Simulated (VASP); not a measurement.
# Sr (Fm-3m) in VASP: further runs

Sr is run at these levels: PBEsol; tasks: single point, relaxation of cell and atoms.

All numbers are computed with VASP 6.6.1; they aren't measurements. Logs are shortened: lines on timing, memory, paths and dates and some standing lists are left out, and cuts for length are marked.

### 1 The cell of the first run

It takes space group Fm-3m (No. 225, cubic). Conventional cell: a = 5.939 Å, b = 5.939 Å, c = 5.939 Å, α = 90.00°, β = 90.00°, γ = 90.00°. Sr (site symmetry m-3m) has 12 Sr at 4.20 Å within 5.5 Å.

### 2 Single point, PBEsol

INCAR

```
  PREC = Accurate
  ENCUT = 520
  EDIFF = 1E-6
  ISMEAR = -1
  SIGMA = 0.15
  LREAL = F
  LASPH = T
  NELM = 60
  ALGO = Normal
  ISIF = 2
  LWAVE = F
  LCHARG = T
  GGA = PS
  LELF = T
  LVHAR = T
  NBANDS = 11
```

KPOINTS

```
regular mesh
0
Gamma
  12 12 12
```

POSCAR

```
Sr
1.0
    0.0000000000      2.9695636285      2.9695636285
    2.9695636285      0.0000000000      2.9695636285
    2.9695636285      2.9695636285      0.0000000000
Sr
1
Direct
    0.0000000000      0.0000000000      0.0000000000
```

Potentials or basis: VASP PAW PBE potentials, release 64 (Sr_sv).

Command:

```sh
$ cat potpaw_PBE.64/Sr_sv/POTCAR > POTCAR
$ mpirun -np 1 vasp_std > vasp.out
```

OUTCAR:

```text
PREC = Accurate
   ENCUT = 520
   EDIFF = 1E-6
   ISMEAR = -1
   LREAL = F
   LASPH = T
   NELM = 60
   ISIF = 2
   GGA = PS

 ion  position               nearest neighbor table
   1  0.000  0.000  0.000-

  LATTYP: Found a face centered cubic cell.
 ALAT       =     5.9391272570

  Lattice vectors:

 A1 = (   0.0000000000,   2.9695636285,   2.9695636285)
 A2 = (   2.9695636285,   0.0000000000,   2.9695636285)
 A3 = (   2.9695636285,   2.9695636285,   0.0000000000)

Analysis of symmetry for initial positions (statically):
=====================================================================
 Subroutine PRICEL returns:
 Original cell was already a primitive cell.

 Routine SETGRP: Setting up the symmetry group for a
 face centered cubic supercell.

 Subroutine GETGRP returns: Found 48 space group operations
 (whereof 48 operations were pure point group operations)
 out of a pool of 48 trial point group operations.

The static configuration has the point symmetry O_h .

Analysis of symmetry for dynamics (positions and initial velocities):
=====================================================================
 Subroutine PRICEL returns:
 Original cell was already a primitive cell.

 Routine SETGRP: Setting up the symmetry group for a
 face centered cubic supercell.

 Subroutine GETGRP returns: Found 48 space group operations
 (whereof 48 operations were pure point group operations)
 out of a pool of 48 trial point group operations.

The dynamic configuration has the point symmetry O_h .

 Subroutine INISYM returns: Found 48 space group operations
 (whereof 48 operations are pure point group operations),
 and found     1 'primitive' translations

----------------------------------------------------------------------------------------

                                     Primitive cell

  volume of cell :      52.3731

  direct lattice vectors                    reciprocal lattice vectors
     0.000000000  2.969563628  2.969563628    -0.168374907  0.168374907  0.168374907
     2.969563628  0.000000000  2.969563628     0.168374907 -0.168374907  0.168374907
     2.969563628  2.969563628  0.000000000     0.168374907  0.168374907 -0.168374907

  length of vectors
     4.199597158  4.199597158  4.199597158     0.291633894  0.291633894  0.291633894

  position of ions in fractional coordinates (direct lattice)
     0.000000000  0.000000000  0.000000000

  ion indices of the primitive-cell ions
   primitive index   ion index
                 1           1

[... 76 lines left out ...]
   NFREE  =      0    steps in history (QN), initial steepest desc. (CG)
   ISIF   =      2    stress and relaxation
   ISYM   =      2    0-nonsym 1-usesym 2-fastsym
   POTIM  = 0.5000    time-step for ionic-motion
   TEBEG  =    0.0;   TEEND  =   0.0 temperature during run
   PSTRESS=    0.0 pullay stress
   NELECT =      10.0000    total number of electrons
   NUPDOWN=      -1.0000    fix difference up-down
   EMIN   =  10.00;   EMAX   =-10.00  energy-range for DOS
   EFERMI =   0.00;   METHOD = LEGACY
   ISMEAR =    -1;   SIGMA  =   0.15  broadening in eV -4-tet -1-fermi 0-gaus
   EFERMI_NEDOS =   21; number of points for ismear=-14 and -15
   IALGO  =     38    algorithm
   IMIX   =      4    mixing-type and parameters
     AMIX     =   0.40;   BMIX     =  1.00
     AMIX_MAG =   1.60;   BMIX_MAG =  1.00
  volume/ion in A,a.u.               =      52.37       353.43
  Fermi-wavevector in a.u.,A,eV,Ry     =   0.942697  1.781439 12.091197  0.888678
  Thomas-Fermi vector in A             =   2.070332
   LORBIT       =      0    0 simple, 1 ext, 2 COOP (PROOUT), +10 PAW based schemes
   GGA     = PS    functional components
   LHFCALC =     F    Hartree Fock is set to
   AEXX    =    0.0000 exact exchange contribution
   IVDW    =     0    specifies the selected vdW correction
   LEPSILON=     F    determine dielectric tensor
   LRPA    =     F    only Hartree local field effects (RPA)
 non-spin polarized calculation
  energy-cutoff  :      520.00
  volume of cell :       52.37
 maximum number of plane-waves:      1424
   NGX = 15   NGY = 15   NGZ = 15

 number of electron      10.0000000 magnetization

 Free energy of the ion-electron system (eV)
  ---------------------------------------------------
  ext. energy  EPLUGINS =         0.00000000
  ---------------------------------------------------
  free energy    TOTEN  =        -1.88616152 eV

  energy without entropy =       -1.79066665  energy(sigma->0) =       -1.83841409

 E-fermi :   1.6213     XC(G=0):  -7.5837

 val. band max:        1.6088657846   @ k =  -0.3333   0.4167   0.1667
 cond. band min:       1.6574292946   @ k =  -0.3333   0.3333   0.1667
 fundamental gap:      0.0485635099
 Fermi energy:         1.6212973880

 k-point     1 :       0.0000    0.0000    0.0000
  band No.  band energies     occupation
      1     -34.7707      2.00000
      2     -16.6633      2.00000
      3     -16.6633      2.00000
      4     -16.6633      2.00000
      5      -2.0707      2.00000
      6       4.0503      0.00000
      7       4.0503      0.00000
      8       4.0503      0.00000
      9       5.6075      0.00000
     10       5.6075      0.00000
     11       8.9277      0.00000
[... 309 lines left out ...]
 k-point    24 :      -0.4167    0.1667    0.0000
  band No.  band energies     occupation
      1     -34.7511      2.00000
      2     -16.8779      2.00000
      3     -16.7383      2.00000
      4     -16.7041      2.00000
      5       0.8759      1.98620
      6       1.7951      0.47776
      7       3.2755      0.00003
      8       4.2297      0.00000
      9       6.3921      0.00000
     10       6.6913      0.00000
     11       7.4183      0.00000

 [... further k-points ...]

------------------------ aborting loop because EDIFF is reached ----------------------------------------

  FORCE on cell =-STRESS in cart. coord.  units (eV):
  Direction    XX          YY          ZZ          XY          YZ          ZX
  --------------------------------------------------------------------------------------
  -------------------------------------------------------------------------------------
  Total        0.0047278      0.0047278      0.0047278      0.0000000      0.0000000     -0.0000000
  in kB        0.1446298      0.1446298      0.1446298      0.0000000      0.0000000     -0.0000000
  external PRESSURE =       0.1446298 kB  Pullay stress =       0.0000000 kB

 VOLUME and BASIS-vectors are now :
 -----------------------------------------------------------------------------
  energy-cutoff  :      520.00
  volume of cell :       52.37
      direct lattice vectors                 reciprocal lattice vectors
     0.000000000  2.969563628  2.969563628    -0.168374907  0.168374907  0.168374907
     2.969563628  0.000000000  2.969563628     0.168374907 -0.168374907  0.168374907
     2.969563628  2.969563628  0.000000000     0.168374907  0.168374907 -0.168374907

 POSITION                                       TOTAL-FORCE (eV/Angst)
 -----------------------------------------------------------------------------------
      0.00000      0.00000      0.00000         0.000000      0.000000      0.000000
 -----------------------------------------------------------------------------------
    total drift:                                0.000000      0.000000     -0.000000

  FREE ENERGIE OF THE ION-ELECTRON SYSTEM (eV)
  ---------------------------------------------------
  free  energy   TOTEN  =        -1.8861615193 eV

  energy  without entropy=       -1.7906666536  energy(sigma->0) =       -1.83841409
```

OSZICAR:

```text
N       E                     dE             d eps       ncg     rms          rms(c)
DAV:   1     0.348394216662E+02    0.34839E+02   -0.47685E+03  1584   0.783E+02
DAV:   2    -0.241107723452E+00   -0.35081E+02   -0.34415E+02  1851   0.153E+02
DAV:   3    -0.182195603077E+01   -0.15808E+01   -0.15638E+01  2361   0.236E+01
DAV:   4    -0.188843460004E+01   -0.66479E-01   -0.66364E-01  2050   0.437E+00
DAV:   5    -0.189059095574E+01   -0.21564E-02   -0.21561E-02  2305   0.556E-01    0.123E+01
DAV:   6    -0.188777500090E+01    0.28160E-02   -0.60538E-03  1905   0.886E-01    0.698E+00
DAV:   7    -0.188617529482E+01    0.15997E-02   -0.11276E-02  2210   0.115E+00    0.256E-01
DAV:   8    -0.188613763270E+01    0.37662E-04   -0.53420E-04  2151   0.151E-01    0.546E-02
DAV:   9    -0.188615732413E+01   -0.19691E-04   -0.57823E-05  2315   0.377E-02    0.199E-02
DAV:  10    -0.188616195243E+01   -0.46283E-05   -0.42563E-06  1922   0.179E-02    0.123E-02
DAV:  11    -0.188616151932E+01    0.43312E-06   -0.32353E-07  1063   0.478E-03
   1 F= -.18861615E+01 E0= -.18384141E+01  d E =-.954949E-01
```

It took 28 s on 1 thread of Intel Xeon 8259CL, shared host; peak memory 0.2 GiB.

Results:

```yaml
Free_energy: -1.8862 eV
Pressure: 0.0 GPa
Band_gap_on_the_k_mesh: zero (bands 5 and 6 overlap by 0.01 eV)
```

Levels at points of the mesh, in eV from the Fermi level:
| k point | band 2 | band 3 | band 4 | band 5 | band 6 | band 7 | band 8 | band 9 |
| --- | --- | --- | --- | --- | --- | --- | --- | --- |
| (0.00, 0.00, 0.00) | -18.28 | -18.28 | -18.28 | -3.69 | 2.43 | 2.43 | 2.43 | 3.99 |
| (0.50, 0.00, 0.00) | -18.52 | -18.32 | -18.32 | -1.12 | 0.18 | 2.26 | 2.26 | 5.10 |
| (0.50, 0.50, 0.00) | -18.51 | -18.37 | -18.37 | -0.66 | 0.34 | 1.21 | 5.11 | 5.42 |

Caveat: the PAW data sets were made with another functional, which shifts forces and pressure a little.

### 3 Relaxation of cell and atoms, PBEsol

This run uses another cell than the first one, of 55.83 Å³/atom.

INCAR

```
SYSTEM = Sr
ALGO     = Normal         ! electronic algorithm
EDIFF    = 1E-7           ! SCF threshold, eV
EDIFFG   = -0.002         ! ionic threshold
ENCUT    = 600            ! plane-wave cutoff, eV
GGA      = PS             ! functional
IBRION   = 2              ! ionic algorithm
ISIF     = 3              ! what is computed and relaxed
ISMEAR   = 0              ! smearing method
LASPH    = .True.         ! aspherical terms in the spheres
LCHARG   = .False.        ! write CHGCAR
LREAL    = .False.        ! projectors in reciprocal space
LWAVE    = .False.        ! write WAVECAR
NELM     = 60             ! most SCF steps
NSW      = 100            ! ionic steps
PREC     = Accurate       ! precision mode
SIGMA    = 0.01           ! smearing width, eV
```

KPOINTS

```
k-points
0
Gamma
  10 10 10
  0 0 0
```

POSCAR

```
Sr
1.0
    0.0000000000      3.0336031300      3.0336031300
    3.0336031300      0.0000000000      3.0336031300
    3.0336031300      3.0336031300      0.0000000000
Sr
1
Direct
    0.0000000000      0.0000000000      0.0000000000
```

Potentials or basis: VASP PAW PBE potentials, release 64 (Sr_sv).

Command:

```sh
$ cat potpaw_PBE.64/Sr_sv/POTCAR > POTCAR
$ mpirun -np 1 vasp_std > vasp.out
```

It took 89 s on 1 thread of Intel Xeon 8259CL, shared host; peak memory 0.22 GiB.

The run converged. Its results:

```yaml
Free_energy: -1.8386 eV
Relaxed_volume: 51.80 Å³/atom
Relaxed_cell: a = 4.184 Å, b = 4.184 Å, c = 4.184 Å, α = 60.00°, β = 60.00°, γ = 60.00°
Space_group_after_relaxing_to_0.1_Å: Fm-3m (No. 225)
Energy_gained_by_relaxing: 11.4 meV/atom
Ionic_steps: 4
Pressure_after_relaxing: 0.0 GPa
Band_gap_on_the_k_mesh: zero (bands 5 and 6 overlap by 0.02 eV)
```

Step by step:
```
step  energy change (eV)  largest force (eV/Å)  pressure (GPa)  volume (Å³)
   1              0.0000                0.0000           -0.86        55.83
   2             -0.0094                0.0000           -0.39        53.46
   3             -0.0114                0.0000           -0.04        51.98
   4             -0.0114                0.0000            0.00        51.80
```

Final structure:
```
Sr
1.0
     0.00000    2.95864    2.95864
     2.95864    0.00000    2.95864
     2.95864    2.95864    0.00000
Sr
1
Direct
  0.00000 0.00000 0.00000
```

Levels at points of the mesh, in eV from the Fermi level:
| k point | band 1 | band 2 | band 3 | band 4 | band 5 | band 6 | band 7 | band 8 | band 9 |
| --- | --- | --- | --- | --- | --- | --- | --- | --- | --- |
| (0.00, 0.00, 0.00) | -36.43 | -18.32 | -18.32 | -18.32 | -3.77 | 2.38 | 2.38 | 2.38 | 3.95 |
| (0.50, 0.00, 0.00) | -36.42 | -18.57 | -18.36 | -18.36 | -1.19 | 0.14 | 2.21 | 2.21 | 5.08 |
| (0.50, 0.50, 0.00) | -36.41 | -18.56 | -18.41 | -18.41 | -0.73 | 0.27 | 1.18 | 5.09 | 5.41 |

Caveat: the PAW data sets were made with another functional, which shifts forces and pressure a little.

### 4 Relaxation of cell and atoms, PBEsol

This run uses another cell than the first one, of 51.75 Å³/atom.

INCAR

```
ALGO = Normal
EDIFF = 1E-6
EDIFFG = -0.002
ENCUT = 600
GGA = PS
IBRION = 2
ISIF = 3
ISMEAR = 0
LASPH = T
LCHARG = F
LREAL = F
LWAVE = F
NELM = 80
NSW = 100
PREC = Accurate
SIGMA = 0.1
```

KPOINTS

```
k-points
0
Gamma
  12 12 12
```

POSCAR

```
Sr
1.0
    0.0000000000      2.9577127210      2.9577127210
    2.9577127210      0.0000000000      2.9577127210
    2.9577127210      2.9577127210      0.0000000000
Sr
1
Direct
    0.0000000000      0.0000000000      0.0000000000
```

Command:

```sh
$ cat potpaw_PBE.64/Sr_sv/POTCAR > POTCAR
$ mpirun -np 1 vasp_std > vasp.out
```

Run time: 63 s. Hardware: 1 thread of Intel Xeon 8259CL, shared host; peak memory 0.23 GiB.

The run converged. Its results:

- Free energy: -1.8423 eV
- Relaxed volume: 51.90 Å³/atom
- Relaxed cell: a = 4.187 Å, b = 4.187 Å, c = 4.187 Å, α = 60.00°, β = 60.00°, γ = 60.00°
- Space group after relaxing (to 0.1 Å): Fm-3m (No. 225)
- Energy gained by relaxing: 0.0 meV/atom
- Ionic steps: 3
- Pressure after relaxing: 0.0 GPa
- Band gap on the k mesh: zero (filled and empty bands overlap)

Final structure:
```
CELL_PARAMETERS angstrom
0.00000 2.96053 2.96053
2.96053 0.00000 2.96053
2.96053 2.96053 0.00000
ATOMIC_POSITIONS crystal
Sr 0.00000 0.00000 0.00000
```

Levels at points of the mesh, in eV from the Fermi level:
```
           k point  band 2  band 3  band 4  band 5  band 6  band 7  band 8  band 9
(0.00, 0.00, 0.00)  -18.32  -18.32  -18.32   -3.76    2.38    2.38    2.38    3.95
(0.50, 0.00, 0.00)  -18.57  -18.36  -18.36   -1.18    0.14    2.22    2.22    5.08
(0.50, 0.50, 0.00)  -18.55  -18.41  -18.41   -0.72    0.27    1.18    5.09    5.40
```

Caveat: the PAW data sets were made with another functional, which shifts forces and pressure a little.

(Continued in part 2 of 2.)

The gap in the log of VASP goes by the Fermi energy; the results here count the filled bands.